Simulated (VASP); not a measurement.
Crystal: MgH2.

```
Mg H
1.0
     3.01884    0.00000    0.00000
    -1.50942    2.61439    0.00000
     0.00000    0.00000    5.23961
Mg H
1 2
Direct
  0.00000 0.00000 0.00000
  0.33333 0.66667 0.17783
  0.66667 0.33333 0.82217
```

Base run:

- Program: VASP 6.6.1
- Functional: PBE
- Potentials or basis: VASP PAW PBE potentials, release 64 (Mg, H)
- Cutoff: 520 eV
- k mesh: 12 × 12 × 6
- Occupations: gaussian, width 0.02 eV
- Spin: no spin polarisation

Its results: band gap on the k mesh 4.58 eV (least direct gap 4.91 eV); pressure -0.2 GPa.

Question: The run is repeated on the same cell with these changes: functional from PBE to HSE06; k mesh from 12 × 12 × 6 to 6 × 6 × 4. What comes out?

Answer: Band gap on the k mesh 5.84 eV (least direct gap 6.37 eV); pressure -0.8 GPa.

Several settings changed at once.

Caveats: the PAW data sets were made with another functional, which shifts forces and pressure a little (at least some runs).

A k mesh can miss the band edges.

Wall time of the runs with 3 atoms in the input: PBE single point, 9.2 s; HSE06 single point, 2.6 min. They ran on one MPI rank of Intel Xeon 8481C. Launch command: `mpirun -np 1 vasp_std > vasp.out`. This isn't a like-for-like benchmark. The hosts were shared, so the times are rough.
